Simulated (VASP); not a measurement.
A run of VASP 6.6.1:

INCAR

```
SYSTEM = TiOs
PREC = Accurate
ENCUT = 600
EDIFF = 1E-7
ISMEAR = -1
SIGMA = 0.1
LREAL = .FALSE.
LASPH = .TRUE.
NELM = 120
ALGO = Normal
ISIF = 3
LWAVE = .FALSE.
LCHARG = .FALSE.
GGA = PS
IBRION = 2
NSW = 100
EDIFFG = -0.002
GGA_COMPAT = .FALSE.
NELMIN = 4
```

File KPOINTS:

```
Automatic mesh
0
G
  12 12 12
  0 0 0
```

Contents of POSCAR:

```
TiOs
1.0
    3.0800000000      0.0000000000      0.0000000000
    0.0000000000      3.0800000000      0.0000000000
    0.0000000000      0.0000000000      3.0800000000
Ti Os
1 1
Direct
    0.5000000000      0.5000000000      0.5000000000
    0.0000000000      0.0000000000      0.0000000000
```

Potentials or basis: VASP PAW PBE potentials, release 64 (Ti_sv, Os).

Run with:

```sh
$ cat potpaw_PBE.64/Ti_sv/POTCAR potpaw_PBE.64/Os/POTCAR > POTCAR
$ mpirun -np 1 vasp_std > vasp.out
```

Hardware: 1 thread of Intel Xeon 8481C (shared host).

Question: Estimate the wall time of this run.

Answer: Run time: 2.4 min on 1 thread of Intel Xeon 8481C (shared host), peak memory 0.2 GiB. Counts: scf iterations 49, k points 84, ion steps 4.
